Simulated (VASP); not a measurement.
# SiC (F-43m) in VASP: a series of runs

SiC is run at these levels: r2SCAN+rVV10; tasks: single point.

Everything below comes from runs of VASP 6.6.1. Logs are shortened: lines on timing, memory, paths and dates and some standing lists are left out, and cuts for length are marked.

### 1 The cell of the first run

Symmetry: F-43m, No. 216, cubic system. Conventional cell: a = 4.353 Å, b = 4.353 Å, c = 4.353 Å, α = 90.00°, β = 90.00°, γ = 90.00°. Within 2.5 Å of Si (site symmetry -43m) lie 4 C at 1.88 Å. C (site symmetry -43m) has 4 Si at 1.88 Å within 2.5 Å.

### 2 Single point, r2SCAN+rVV10

The input, POSCAR:

```
SiC
1.0
    0.0000000000      2.1762563170      2.1762563170
    2.1762563170      0.0000000000      2.1762563170
    2.1762563170      2.1762563170      0.0000000000
Si C
1 1
Direct
    0.0000000000      0.0000000000      0.0000000000
    0.2500000000      0.2500000000      0.2500000000
```

The input, INCAR.step1:

```
SYSTEM = SiC
PREC = Accurate ; ENCUT = 660
ISMEAR = 0 ; SIGMA = 0.02
LREAL = .False. ; LASPH = .True.
NELM = 120 ; NBANDS = 11
GGA = PE ; ALGO = Normal
EDIFF = 1E-5 ; LWAVE = .True.
LCHARG = .False. ; GGA_COMPAT = .False.
```

The input, INCAR.step2:

```
SYSTEM = SiC
PREC = Accurate ; ENCUT = 660
EDIFF = 1E-6 ; ISMEAR = 0
SIGMA = 0.02 ; LREAL = .False.
LASPH = .True. ; NELM = 120
ALGO = Normal ; ISIF = 2
LWAVE = .False. ; LCHARG = .False.
METAGGA = R2SCAN ; LMIXTAU = .True.
LUSE_VDW = .True. ; IVDW_NL = 2
BPARAM = 11.95 ; CPARAM = 0.0093
NBANDS = 11 ; ISTART = 1
GGA_COMPAT = .False.
```

The input, KPOINTS:

```
Automatic mesh
0
Gamma
  10 10 10
  0 0 0
```

Potentials or basis: VASP PAW PBE potentials, release 64 (Si, C).

On the command line:

```bash
$ cat potpaw_PBE.64/Si/POTCAR potpaw_PBE.64/C/POTCAR > POTCAR
$ cp INCAR.step1 INCAR
$ mpirun -np 1 vasp_std > vasp.out
$ cp INCAR.step2 INCAR
$ mpirun -np 1 vasp_std > vasp.out
```

OUTCAR:

```text
SYSTEM = SiC
   PREC = Accurate
   ENCUT = 660
   EDIFF = 1E-6
   ISMEAR = 0
   LREAL = .False.
   LASPH = .True.
   NELM = 120
   ISIF = 2
   METAGGA = R2SCAN
   IVDW_NL = 2
   BPARAM = 11.95
   ISTART = 1

 ion  position               nearest neighbor table
   1  0.000  0.000  0.000-   2 1.88   2 1.88   2 1.88   2 1.88
   2  0.250  0.250  0.250-   1 1.88   1 1.88   1 1.88   1 1.88

  LATTYP: Found a face centered cubic cell.
 ALAT       =     4.3525126340

  Lattice vectors:

 A1 = (   0.0000000000,   2.1762563170,   2.1762563170)
 A2 = (   2.1762563170,   0.0000000000,   2.1762563170)
 A3 = (   2.1762563170,   2.1762563170,   0.0000000000)

Analysis of symmetry for initial positions (statically):
=====================================================================
 Subroutine PRICEL returns:
 Original cell was already a primitive cell.

 Routine SETGRP: Setting up the symmetry group for a
 face centered cubic supercell.

 Subroutine GETGRP returns: Found 24 space group operations
 (whereof 24 operations were pure point group operations)
 out of a pool of 48 trial point group operations.

The static configuration has the point symmetry T_d .

Analysis of symmetry for dynamics (positions and initial velocities):
=====================================================================
 Subroutine PRICEL returns:
 Original cell was already a primitive cell.

 Routine SETGRP: Setting up the symmetry group for a
 face centered cubic supercell.

 Subroutine GETGRP returns: Found 24 space group operations
 (whereof 24 operations were pure point group operations)
 out of a pool of 48 trial point group operations.

The dynamic configuration has the point symmetry T_d .

 Subroutine INISYM returns: Found 24 space group operations
 (whereof 24 operations are pure point group operations),
 and found     1 'primitive' translations

----------------------------------------------------------------------------------------

                                     Primitive cell

  volume of cell :      20.6139

  direct lattice vectors                    reciprocal lattice vectors
     0.000000000  2.176256317  2.176256317    -0.229752349  0.229752349  0.229752349
     2.176256317  0.000000000  2.176256317     0.229752349 -0.229752349  0.229752349
     2.176256317  2.176256317  0.000000000     0.229752349  0.229752349 -0.229752349

  length of vectors
     3.077691199  3.077691199  3.077691199     0.397942741  0.397942741  0.397942741

  position of ions in fractional coordinates (direct lattice)
     0.000000000  0.000000000  0.000000000
     0.250000000  0.250000000  0.250000000

  ion indices of the primitive-cell ions
   primitive index   ion index
                 1           1
                 2           2

----------------------------------------------------------------------------------------

 KPOINTS: Automatic mesh

Automatic generation of k-mesh.
 Grid dimensions read from file:
 generate k-points for:   10   10   10

 Generating k-lattice:

  Cartesian coordinates                     Fractional coordinates (reciprocal lattice)
    -0.022975235  0.022975235  0.022975235     0.100000000  0.000000000  0.000000000
     0.022975235 -0.022975235  0.022975235     0.000000000  0.100000000  0.000000000
     0.022975235  0.022975235 -0.022975235     0.000000000  0.000000000  0.100000000

  Length of vectors
     0.039794274  0.039794274  0.039794274

  Shift w.r.t. Gamma in fractional coordinates (k-lattice)
     0.000000000  0.000000000  0.000000000

 Subroutine IBZKPT returns following result:
 ===========================================

 Found     47 irreducible k-points:

 Following reciprocal coordinates:
            Coordinates               Weight
  0.000000  0.000000  0.000000      1.000000
  0.100000  0.000000  0.000000      8.000000
  0.200000  0.000000  0.000000      8.000000
  0.300000  0.000000  0.000000      8.000000
  0.400000  0.000000  0.000000      8.000000
  0.500000  0.000000  0.000000      4.000000
[... 16 lines left out ...]
  0.300000  0.300000  0.000000      6.000000
  0.400000  0.300000  0.000000     24.000000
 [... further k-points ...]
   k-points           NKPTS =     47   k-points in BZ     NKDIM =     47   number of bands    NBANDS=     11
   number of dos      NEDOS =    301   number of ions     NIONS =      2
   total plane-waves  NPLWV =  21952
   dimension x,y,z NGX =    28 NGY =   28 NGZ =   28
   dimension x,y,z NGXF=    56 NGYF=   56 NGZF=   56
   ions per type =               1   1
   NGX,Y,Z   is equivalent  to a cutoff of  15.12, 15.12, 15.12 a.u.
   NGXF,Y,Z  is equivalent  to a cutoff of  30.25, 30.25, 30.25 a.u.
 SYSTEM =  SiC
   PREC   = accura    normal or accurate (medium, high low for compatibility)
   ISTART =      1    job   : 0-new  1-cont  2-samecut
   ICHARG =      0    charge: 1-file 2-atom 10-const
   ISPIN  =      1    spin polarized calculation?
   LNONCOLLINEAR =      F non collinear calculations
   LSORBIT =      F    spin-orbit coupling
   LASPH  =      T    aspherical Exc in radial PAW
   ENCUT  =  660.0 eV  48.51 Ry    6.96 a.u.   6.45  6.45  6.45*2*pi/ulx,y,z
   NELM   =    120;   NELMIN=  2; NELMDL=  0     # of ELM steps
   EDIFF  = 0.1E-05   stopping-criterion for ELM
   LREAL  =      F    real-space projection
   EDIFFG = 0.1E-04   stopping-criterion for IOM
   NSW    =      0    number of steps for IOM
   IBRION =     -1    ionic relax: 0-MD 1-quasi-New 2-CG
   NFREE  =      0    steps in history (QN), initial steepest desc. (CG)
   ISIF   =      2    stress and relaxation
   ISYM   =      2    0-nonsym 1-usesym 2-fastsym
   POTIM  = 0.5000    time-step for ionic-motion
   TEBEG  =    0.0;   TEEND  =   0.0 temperature during run
   PSTRESS=    0.0 pullay stress
   NELECT =       8.0000    total number of electrons
   NUPDOWN=      -1.0000    fix difference up-down
   EMIN   =  10.00;   EMAX   =-10.00  energy-range for DOS
   EFERMI =   0.00;   METHOD = LEGACY
   ISMEAR =     0;   SIGMA  =   0.02  broadening in eV -4-tet -1-fermi 0-gaus
   EFERMI_NEDOS =   21; number of points for ismear=-14 and -15
   IALGO  =     38    algorithm
   IMIX   =      4    mixing-type and parameters
     AMIX     =   0.40;   BMIX     =  1.00
     AMIX_MAG =   1.60;   BMIX_MAG =  1.00
  volume/ion in A,a.u.               =      10.31        69.55
  Fermi-wavevector in a.u.,A,eV,Ry     =   1.194130  2.256578 19.401165  1.425945
  Thomas-Fermi vector in A             =   2.330127
   LORBIT       =      0    0 simple, 1 ext, 2 COOP (PROOUT), +10 PAW based schemes
   METAGGA = R2SCAN    functional components
   LHFCALC =     F    Hartree Fock is set to
   AEXX    =    0.0000 exact exchange contribution
   IVDW_NL    =     2    kernel type
   BPARAM     =11.9500
   IVDW    =     0    specifies the selected vdW correction
   LEPSILON=     F    determine dielectric tensor
   LRPA    =     F    only Hartree local field effects (RPA)
 non-spin polarized calculation
 Gauss-broadening in eV      SIGMA  =   0.02
  energy-cutoff  :      660.00
  volume of cell :       20.61
 maximum number of plane-waves:       821
 NGX is ok and might be reduce to    28

 number of electron       8.0000000 magnetization

 Free energy of the ion-electron system (eV)
  ---------------------------------------------------
  ext. energy  EPLUGINS =         0.00000000
  ---------------------------------------------------
  free energy    TOTEN  =       -19.22640693 eV

  energy without entropy =      -19.22640693  energy(sigma->0) =      -19.22640693

 E-fermi :   8.1179     XC(G=0): -11.9801

 val. band max:        8.0221074602   @ k =   0.0000   0.0000   0.0000
 cond. band min:       9.7121496543   @ k =   0.5000   0.5000   0.0000
 fundamental gap:      1.6900421941
 Fermi energy:         8.1178929454

 k-point     1 :       0.0000    0.0000    0.0000
  band No.  band energies     occupation
      1      -8.1977      2.00000
      2       8.0221      2.00000
      3       8.0221      2.00000
      4       8.0221      2.00000
      5      14.8801      0.00000
      6      15.8905      0.00000
      7      15.8905      0.00000
      8      15.8905      0.00000
      9      23.2477      0.00000
     10      23.2477      0.00000
     11      25.7905      0.00000

 k-point     2 :       0.1000    0.0000    0.0000
  band No.  band energies     occupation
      1      -7.9945      2.00000
      2       6.9706      2.00000
      3       7.8822      2.00000
      4       7.8822      2.00000
      5      15.1295      0.00000
      6      16.1501      0.00000
      7      16.1501      0.00000
      8      16.2373      0.00000
      9      22.3009      0.00000
     10      22.3009      0.00000
     11      25.3952      0.00000

 k-point     3 :       0.2000    0.0000    0.0000
  band No.  band energies     occupation
      1      -7.3948      2.00000
      2       4.7544      2.00000
      3       7.5598      2.00000
      4       7.5598      2.00000
      5      14.8170      0.00000
      6      16.5287      0.00000
      7      16.5287      0.00000
      8      17.5822      0.00000
      9      21.6334      0.00000
     10      21.6334      0.00000
     11      24.4442      0.00000
[... 267 lines left out ...]
 k-point    23 :       0.3000    0.3000    0.0000
  band No.  band energies     occupation
      1      -5.8414      2.00000
      2       3.4496      2.00000
      3       5.5424      2.00000
      4       5.5424      2.00000
      5      11.6190      0.00000
      6      14.1576      0.00000
      7      20.4386      0.00000
      8      20.4386      0.00000
      9      21.4080      0.00000
     10      26.0092      0.00000
     11      30.9602      0.00000

 k-point    24 :       0.4000    0.3000    0.0000
  band No.  band energies     occupation
      1      -4.9493      2.00000
      2       2.1777      2.00000
      3       4.7362      2.00000
      4       5.2660      2.00000
      5      11.2945      0.00000
      6      14.1751      0.00000
      7      20.5497      0.00000
      8      20.8518      0.00000
      9      22.8913      0.00000
     10      27.1366      0.00000
     11      30.5572      0.00000

 [... further k-points ...]

------------------------ aborting loop because EDIFF is reached ----------------------------------------

  FORCE on cell =-STRESS in cart. coord.  units (eV):
  Direction    XX          YY          ZZ          XY          YZ          ZX
  --------------------------------------------------------------------------------------
  -------------------------------------------------------------------------------------
  Total       -0.0493392     -0.0493392     -0.0493392      0.0000000      0.0000000      0.0000000
  in kB       -3.8347948     -3.8347948     -3.8347948      0.0000000      0.0000000      0.0000000
  external PRESSURE =      -3.8347948 kB  Pullay stress =       0.0000000 kB

 VOLUME and BASIS-vectors are now :
 -----------------------------------------------------------------------------
  energy-cutoff  :      660.00
  volume of cell :       20.61
      direct lattice vectors                 reciprocal lattice vectors
     0.000000000  2.176256317  2.176256317    -0.229752349  0.229752349  0.229752349
     2.176256317  0.000000000  2.176256317     0.229752349 -0.229752349  0.229752349
     2.176256317  2.176256317  0.000000000     0.229752349  0.229752349 -0.229752349

 POSITION                                       TOTAL-FORCE (eV/Angst)
 -----------------------------------------------------------------------------------
      0.00000      0.00000      0.00000        -0.000000     -0.000000     -0.000000
      1.08813      1.08813      1.08813         0.000000      0.000000      0.000000
 -----------------------------------------------------------------------------------
    total drift:                               -0.000000     -0.000000     -0.000000

  FREE ENERGIE OF THE ION-ELECTRON SYSTEM (eV)
  ---------------------------------------------------
  free  energy   TOTEN  =       -19.2264069321 eV

  energy  without entropy=      -19.2264069321  energy(sigma->0) =      -19.22640693
```

Run time: 96 s. Hardware: 1 thread of Intel Xeon 8481C, shared host; peak memory 0.26 GiB.

Results:

| Property | Result |
| --- | --- |
| Free energy | -19.2264 eV |
| Pressure | -0.4 GPa |
| Band gap on the k mesh | 1.69 eV (least direct gap 5.04 eV) |

Caveat: the PAW data sets were made with another functional, which shifts forces and pressure a little. A k mesh can miss the band edges.

### 3 Single point, r2SCAN+rVV10

This run uses another cell than the first one, of 10.36 Å³/atom.

The input, POSCAR:

```
SiC
1.0
    0.0000000000      2.1800000000      2.1800000000
    2.1800000000      0.0000000000      2.1800000000
    2.1800000000      2.1800000000      0.0000000000
Si C
1 1
Direct
    0.0000000000      0.0000000000      0.0000000000
    0.2500000000      0.2500000000      0.2500000000
```

Changes to INCAR.step1 since step 2:

```diff
@@ -2,3 +2,3 @@
 PREC = Accurate ; ENCUT = 660
-ISMEAR = 0 ; SIGMA = 0.02
+ISMEAR = 0 ; SIGMA = 0.1
 LREAL = .False. ; LASPH = .True.
```

Changes to INCAR.step2 since step 2:

```diff
@@ -3,3 +3,3 @@
 EDIFF = 1E-6 ; ISMEAR = 0
-SIGMA = 0.02 ; LREAL = .False.
+SIGMA = 0.1 ; LREAL = .False.
 LASPH = .True. ; NELM = 120
```

The input, KPOINTS:

```
Automatic mesh
0
Gamma
  8 8 8
  0 0 0
```

Potentials or basis: VASP PAW PBE potentials, release 64 (Si, C).

On the command line:

```bash
$ cat potpaw_PBE.64/Si/POTCAR potpaw_PBE.64/C/POTCAR > POTCAR
$ cp INCAR.step1 INCAR
$ mpirun -np 1 vasp_std > vasp.out
$ cp INCAR.step2 INCAR
$ mpirun -np 1 vasp_std > vasp.out
```

Wall time 84 s (1 thread of Intel Xeon 8481C, shared host); peak memory 0.26 GiB.

Results (log left out):

| Quantity | Value |
| --- | --- |
| Free energy | -19.2250 eV |
| Pressure | -1.5 GPa |
| Band gap on the k mesh | 1.69 eV (least direct gap 5.03 eV) |

Levels at points of the mesh, in eV from the valence-band top:
| k point | band 1 | band 2 | band 3 | band 4 | band 5 | band 6 | band 7 | band 8 | band 9 |
| --- | --- | --- | --- | --- | --- | --- | --- | --- | --- |
| (0.00, 0.00, 0.00) | -16.18 | 0.00 | 0.00 | 0.00 | 6.79 | 7.83 | 7.83 | 7.83 | 15.19 |
| (0.50, 0.00, 0.00) | -12.55 | -8.83 | -1.11 | -1.11 | 5.96 | 7.73 | 7.73 | 10.91 | 17.34 |
| (0.50, 0.50, 0.00) | -11.09 | -8.06 | -3.34 | -3.34 | 1.69 | 4.79 | 15.10 | 15.10 | 15.95 |

Caveat: the PAW data sets were made with another functional, which shifts forces and pressure a little.
